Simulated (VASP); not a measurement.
Write the native input for VASP 6.6.1 that does the following.

- Task: single point
- Functional: PBE
- Potentials or basis: VASP PAW PBE potentials, release 64 (Ir)
- Cutoff: 520 eV
- k mesh: 24 × 24 × 12
- Occupations: gaussian, width 0.15 eV
- Spin: no spin polarisation
- Dipole correction: no
- Further INCAR settings: ALGO = Fast; EDIFF = 1e-06; NBANDS = 16

The structure of Ir lies in POSCAR:

```
Ir
1.0
    2.7069930703      0.0000000000      0.0000000000
   -1.3534965352      2.3443247668      0.0000000000
    0.0000000000      0.0000000000      4.6098202425
Ir
2
Direct
    0.6666666667      0.3333333333      0.7500000000
    0.3333333333      0.6666666667      0.2500000000
```

This isn't the form of Ir at room conditions, which is fcc.

This cell differs from its parent crystal: ratio of the length along z to the lengths across it x 1.05, volume and fractional coordinates fixed.

The input as run:

INCAR

```
PREC = Accurate ; ENCUT = 520
EDIFF = 1E-6 ; ISMEAR = 0
SIGMA = 0.15 ; LREAL = F
LASPH = T ; NELM = 80
ALGO = Fast ; ISIF = 2
LWAVE = F ; LCHARG = T
GGA = PE ; LELF = T
LVHAR = T ; NBANDS = 16
```

KPOINTS

```
regular mesh
0
Gamma
  24 24 12
```

Potentials or basis: VASP PAW PBE potentials, release 64 (Ir).

Run with:

```sh
$ cat potpaw_PBE.64/Ir/POTCAR > POTCAR
$ mpirun -np 1 vasp_std > vasp.out
```

It gave:

```json
{
 "Pressure": "-0.2 GPa",
 "Band gap on the k mesh": "zero (bands 9 and 10 overlap by 3.43 eV)"
}
```

Caveat: the stress differs along the axes, from -11 to 5 GPa; spin-orbit coupling is left out, which moves the levels of the heavy elements.

Wall time 120 s on 1 thread of Intel(R) Xeon(R) 6975P-C (Granite Rapids), with other jobs on the host, peak memory 0.28 GiB.
